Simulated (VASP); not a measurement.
A run of VASP 6.6.1 is set up as follows.

The input INCAR:

```
PREC = Accurate
ENCUT = 500
EDIFF = 1E-7
ISMEAR = 0
SIGMA = 0.02
LREAL = F
LASPH = T
NELM = 120
ALGO = Normal
ISIF = 3
LWAVE = F
LCHARG = F
GGA = PE
IBRION = 2
NSW = 100
EDIFFG = -0.01
ISYM = 0
GGA_COMPAT = F
NELMIN = 4
```

The input KPOINTS:

```
Automatic mesh
0
Gamma
  4 4 4
```

POSCAR

```
CdH6
1.0
    5.3094513665      0.0000000000      0.0000000000
    0.0000000000      5.3094513665      0.0000000000
    0.0000000000      0.0000000000      5.3094513665
Cd H
1 6
Direct
    0.0000000000      0.0000000000      0.0000000000
    0.9293609841      0.5000000000      0.5000000000
    0.0706390159      0.5000000000      0.5000000000
    0.5000000000      0.5000000000      0.9293609841
    0.5000000000      0.5000000000      0.0706390159
    0.5000000000      0.0706390159      0.5000000000
    0.5000000000      0.9293609841      0.5000000000
```

Potentials or basis: VASP PAW PBE potentials, release 64 (Cd, H).

Command:

```bash
$ cat potpaw_PBE.64/Cd/POTCAR potpaw_PBE.64/H/POTCAR > POTCAR
$ mpirun -np 1 vasp_std > vasp.out
```

**Question.** Estimate the band gap on the k mesh.

**Answer.** 3.49 eV.

**Question.** What does it give for the relaxed volume?

**Answer.** 23.46 Å³/atom.

**Question.** Predict the relaxed cell.

**Answer.** a = 5.476 Å, b = 5.476 Å, c = 5.476 Å, α = 90.00°, β = 90.00°, γ = 90.00°.

The path:
```tsv
step	energy change (eV)	largest force (eV/Å)	pressure (GPa)	volume (Å³)
1	0.0000	0.0172	0.21	149.67
2	-0.0008	0.0063	0.21	150.27
3	-0.0028	0.0781	0.24	152.06
4	-0.0045	0.2274	0.31	155.70
5	-0.0046	0.2250	0.30	155.79
6	-0.0049	0.2178	0.30	156.05
7	-0.0056	0.2035	0.28	156.59
8	-0.0069	0.1750	0.24	157.67
9	-0.0089	0.1188	0.17	159.84
10	-0.0110	0.0095	0.04	164.25
```

A k mesh can miss the band edges.

Run time: the PBE cell relaxation behind this (7 atoms in its input) took 6 min of wall time on one MPI rank of Intel Xeon 8481C. The host was shared, so the time is rough.
